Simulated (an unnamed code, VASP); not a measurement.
**RbBr: VASP beside the unnamed code**

Contents of POSCAR:

```
RbBr
1.0
    0.0432603263      3.4608261073      3.4608261073
    3.4608261073      0.0432603263      3.4608261073
    3.5040864336      3.5040864336      0.0000000000
Rb Br
1 1
Direct
    0.0000000000      0.0000000000      0.0000000000
    0.5000000000      0.5000000000      0.5000000000
```

File INCAR.step1:

```
PREC = Accurate
ENCUT = 520
EDIFF = 1E-5
ISMEAR = 0
SIGMA = 0.01
LREAL = F
LASPH = T
NELM = 60
ALGO = Normal
ISIF = 2
LWAVE = T
LCHARG = F
NBANDS = 15
GGA = PE
```

File INCAR.step2:

```
PREC = Accurate
ENCUT = 520
EDIFF = 1E-7
ISMEAR = 0
SIGMA = 0.01
LREAL = F
LASPH = T
NELM = 60
ALGO = Normal
ISIF = 2
LWAVE = F
LCHARG = F
GGA = PE
LHFCALC = T
HFSCREEN = 0.2079
PRECFOCK = Normal
NBANDS = 15
ISTART = 1
```

The input KPOINTS:

```
Automatic mesh
0
Gamma
  4 4 4
```

Input for the unnamed code:

```yaml
crystal:
  lattice:
    - [0.0432603263, 3.4608261073, 3.4608261073]
    - [3.4608261073, 0.0432603263, 3.4608261073]
    - [3.5040864336, 3.5040864336, 0.0]
  atoms:
    - { symbol: Rb, position: [0.0, 0.0, 0.0] }
    - { symbol: Br, position: [0.5, 0.5, 0.5] }
kpoints:
  mp_grid: { grid: [4, 4, 4] }
  band_path:
    path:
      - [0.0, 0.0, 0.0]
      - [0.5, 0.0, 0.5]
      - [0.625, 0.25, 0.625]
      - [0.375, 0.375, 0.75]
      - [0.5, 0.5, 0.5]
      - [0.5, 0.25, 0.75]
    npoints: 1
hamiltonian:
  xc: hse06
scf:
  occupations: { method: fixed }
  n_extra_bands: 4
output:
  forces: true
  stress: true
  eigenvalues: true
  write_density: true
  write_potential: true
  elf: true
  volumetric_format: npy
```

Change from the starting cell: shear_xy strain +2.5%.

Alike in both runs: task single point; functional HSE06; k mesh 4 × 4 × 4; no spin polarisation.

```csv
,VASP,unnamed code
version,VASP 6.6.1,unnamed code
potentials or method,"VASP PAW PBE potentials, release 64 (Rb_sv, Br)","plane waves, PAW"
plane-wave cutoff (eV),520,420
occupations,"gaussian, width 0.01 eV",fixed
valence electrons in the cell,16,16
```

|  | VASP | unnamed code | unnamed code less VASP |
| --- | --- | --- | --- |
| gap on the k mesh at the Fermi level (eV) | 5.42 | 5.42 | +0.001 |
| pressure (GPa) | 0.3 | 0.3 | -0.01 |
| traceless stress, the component that is largest in VASP (GPa) | -0.10 | -0.10 | 0.000 |

The unnamed code's warnings: stress exchange threshold loose, stress scf threshold loose.

Time and hardware:

|  | VASP | unnamed code |
| --- | --- | --- |
| wall time | not given | 13 s |
| run on | 1 core | 4 threads |
| processor | Intel Xeon Platinum 8259CL (Skylake/Cascade Lake) | Arm Neoverse V2 |
| launch command | `mpirun -np 1 vasp_std > vasp.out` | `dft run input.yaml --threads 4 --pin off --max-ram 4608MiB --backend cpu --events-out ev --progress --plain --runs-dir out` |

Each time is that of a single run on a shared host, so it is rough. A run may also have computed things that aren't shown. The unnamed code was a development build. These times show the scale of the cost.
